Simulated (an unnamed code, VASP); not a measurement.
**AlAu2: VASP beside the unnamed code**

```
Al Au
1.0
    -1.65232    1.65232    4.32873
     1.65232   -1.65232    4.32873
     1.65232    1.65232   -4.32873
Al Au
1 2
Direct
  0.00000 0.00000 0.00000
  0.63972 0.63972 0.00000
  0.36028 0.36028 0.00000
```

Alike in both runs: task single point; functional LDA; k mesh 16 × 16 × 16; occupations gaussian, width 0.15 eV; no spin polarisation.

|  | VASP | unnamed code |
| --- | --- | --- |
| version | VASP 6.6.1 | unnamed code |
| potentials or method | VASP PAW LDA potentials, release 64 (Al, Au) | scalar-relativistic, plane waves, PAW |
| plane-wave cutoff (eV) | 520 | 420 |
| valence electrons in the cell | 25 | 41 |

```tsv
	VASP	unnamed code	unnamed code less VASP
gap on the k mesh at the Fermi level (eV)	none	none	-
pressure (GPa)	9.2	8.8	-0.41
traceless stress, the component that is largest in VASP (GPa)	16.61	16.51	-0.099
rms of the force components (eV/Å)	2.124	2.107	-0.0179
```

LDA's correlation is that of Perdew and Zunger in VASP and of Perdew and Wang (1992) in the unnamed code. Atom by atom the forces differ by 0.018 eV/Å (rms over components). A gap of «none» marks a metal or a gap that the smearing closes. VASP's potentials hold 25 valence electrons a cell and the unnamed code's 41, so a difference there can come from the potentials and not from the codes.

Spin-orbit coupling is off throughout.

Time and hardware:

|  | VASP | unnamed code |
| --- | --- | --- |
| wall time | not given | 11 s |
| run on | 1 core | 2 threads |
| processor | Intel Xeon 8259CL | Arm Neoverse V1 |
| launch command | `mpirun -np 1 vasp_std > vasp.out` | `dft run input.yaml --threads 2 --pin off --max-ram 4096MiB --backend cpu --events-out ev --progress --plain --runs-dir out` |

Each run was timed once on a shared host, so it is rough. A run may also have computed things that aren't shown. The unnamed code was a development build.
